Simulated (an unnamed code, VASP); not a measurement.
**CdF2 in VASP and in the unnamed code**

INCAR

```
  PREC = Accurate
  ENCUT = 520
  EDIFF = 1E-6
  ISMEAR = 0
  SIGMA = 0.01
  LREAL = F
  LASPH = T
  NELM = 120
  ALGO = Normal
  ISIF = 2
  LWAVE = F
  LCHARG = F
  LDIPOL = T
  IDIPOL = 3
  DIPOL = 0.5 0.5 0.315
  GGA = PE
  NBANDS = 24
  GGA_COMPAT = F
  NELMDL = -8
```

File KPOINTS:

```
Automatic mesh
0
Gamma
  12 12 1
```

POSCAR

```
CdF2
1.0
    3.2841018827      0.0000000000      0.0000000000
   -1.6420509413      2.8441156590      0.0000000000
    0.0000000000      0.0000000000     28.5868290424
Cd F
1 2
Direct
    0.3333333333      0.6666666667      0.3148303013
    0.6666666667      0.3333333333      0.3580238679
    0.6666666667      0.3333333333      0.2716367347
```

Input for the unnamed code:

```yaml
crystal:
  lattice:
    - [3.2841018827, 0.0, 0.0]
    - [-1.6420509413, 2.844115659, 0.0]
    - [0.0, 0.0, 28.5868290424]
  atoms:
    - { symbol: Cd, position: [0.3333333333, 0.6666666667, 0.3148303013] }
    - { symbol: F, position: [0.6666666667, 0.3333333333, 0.3580238679] }
    - { symbol: F, position: [0.6666666667, 0.3333333333, 0.2716367347] }
  periodic: [true, true, false]
kpoints:
  mp_grid: { grid: [12, 12, 1] }
  band_path:
    path:
      - [0.0, 0.0, 0.0]
      - [0.5, 0.0, 0.0]
      - [0.3333333333, 0.3333333333, 0.0]
      - [0.1875, 0.395833, 0.0]
    npoints: 1
hamiltonian:
  xc: pbe
scf:
  occupations: { method: fixed }
  n_extra_bands: 4
output:
  forces: true
  stress: true
  eigenvalues: true
```

Alike in both runs: task single point; functional PBE; k mesh 12 × 12 × 1; no spin polarisation.

|  | VASP | unnamed code |
| --- | --- | --- |
| version | VASP 6.6.1 | unnamed code |
| potentials or method | VASP PAW PBE potentials, release 64 (Cd_sv_GW, F) | plane waves, PAW |
| plane-wave cutoff (eV) | 520 | 420 |
| occupations | gaussian, width 0.01 eV | fixed |
| valence electrons in the cell | 34 | 34 |

|  | VASP | unnamed code | unnamed code less VASP |
| --- | --- | --- | --- |
| gap on the k mesh at the Fermi level (eV) | 3.06 | 3.08 | +0.024 |
| rms of the force components (eV/Å) | 0.183 | 0.176 | -0.0068 |

Atom by atom the forces differ by 0.007 eV/Å (rms over components).

How long it took:

|  | VASP | unnamed code |
| --- | --- | --- |
| wall time | not given | 7.4 s |
| run on | 1 core | 2 threads |
| processor | AMD EPYC 7R43 (Zen 3) | Arm Neoverse V1 |
| launch command | `mpirun -np 1 vasp_std > vasp.out` | `dft run input.yaml --threads 2 --pin off --max-ram 2764MiB --backend cpu --events-out ev --progress --plain --runs-dir out` |

Each time is that of a single run on a host shared with other jobs, which can slow it. A run may also have computed things that aren't shown. The unnamed code was a development build. These times show the scale of the cost.
